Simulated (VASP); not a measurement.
Here is a VASP 6.6.1 calculation.

INCAR

```
SYSTEM = SbPd
ALGO = Normal
EDIFF = 1E-6
ENCUT = 500
GGA_COMPAT = .False.
ISIF = 2
ISMEAR = -1
LASPH = .True.
LCHARG = .False.
LREAL = .False.
LWAVE = .False.
NBANDS = 23
NELM = 120
PREC = Accurate
SIGMA = 0.05
```

The input KPOINTS:

```
k-points
0
Gamma
  7 7 5
  0 0 0
```

POSCAR

```
SbPd
1.0
    4.0623190716      0.0000000000      0.0000000000
   -2.0311595358      3.5180715143      0.0000000000
    0.0000000000      0.0000000000      5.5044431528
Sb Pd
2 2
Direct
    0.3333333333      0.6666666667      0.2500000000
    0.6666666667      0.3333333333      0.7500000000
    0.0000000000      0.0000000000      0.0000000000
    0.0000000000      0.0000000000      0.5000000000
```

Potentials or basis: VASP PAW LDA potentials, release 64 (Sb, Pd).

The run is started by

```console
$ cat potpaw_LDA.64/Sb/POTCAR potpaw_LDA.64/Pd/POTCAR > POTCAR
$ mpirun -np 1 vasp_std > vasp.out
```

Problem. Predict the band gap on the k mesh.

Solution. Zero (bands 15 and 16 overlap by 3.23 eV).

Problem. What does it give for the pressure?

Solution. 0.2 GPa.

Caveat: spin-orbit coupling is left out, which moves the levels of the heavy elements.

Timing: the LDA single point behind this (4 atoms in its input) took 48 s of wall time on one MPI rank of Intel Xeon (Emerald Rapids). The host was shared with other jobs, which can slow a run.
